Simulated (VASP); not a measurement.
Write the native input for VASP 6.6.1 that does the following.

```
Task                   : single point
Functional             : PBEsol
Potentials or basis    : VASP PAW PBE potentials, release 64 (Sb)
Cutoff                 : 520 eV
k mesh                 : 13 × 13 × 15
Occupations            : fermi-dirac, width 0.03 eV
Spin                   : no spin polarisation
Dipole correction      : no
Further INCAR settings : ALGO = Normal; EDIFF = 1e-06; NBANDS = 8; ISYM = 0
```

The structure of Sb lies in POSCAR:

```
Sb
1.0
   -1.5050000000      1.5050000000      2.5048000000
    1.5050000000     -1.5050000000      2.5048000000
    1.5050000000      1.5050000000     -2.5048000000
Sb
1
Direct
    0.0000000000      0.0000000000      0.0000000000
```

This cell differs from its parent crystal: zz strain of +1 %.

The input as run:

INCAR

```
SYSTEM = Sb
  ALGO = Normal
  EDIFF = 1E-6
  ENCUT = 520
  GGA = PS
  ISIF = 2
  ISMEAR = -1
  ISYM = 0
  LASPH = .TRUE.
  LCHARG = .TRUE.
  LELF = .TRUE.
  LREAL = .FALSE.
  LVHAR = .TRUE.
  LWAVE = .FALSE.
  NBANDS = 8
  NELM = 60
  PREC = Accurate
  SIGMA = 0.03
```

KPOINTS

```
k-points
0
G
  13 13 15
  0 0 0
```

Potentials or basis: VASP PAW PBE potentials, release 64 (Sb).

Command:

```console
$ cat potpaw_PBE.64/Sb/POTCAR > POTCAR
$ mpirun -np 1 vasp_std > vasp.out
```

It gave:

```
Pressure               : 14.2 GPa
Band gap on the k mesh : zero (an odd number of electrons rules out a gap without spin polarisation)
```

Caveat: the cell differs from its parent crystal (zz strain of +1 %); the cell stands under pressure; the PAW data sets were made with another functional, which shifts forces and pressure a little; spin-orbit coupling is left out, which moves the levels of the heavy elements; an odd number of electrons without spin polarisation forces a metal; a magnetic or distorted state may lie lower.

Wall time 78 s on 1 thread of Intel Xeon 8481C, on a shared host, peak memory 0.34 GiB.
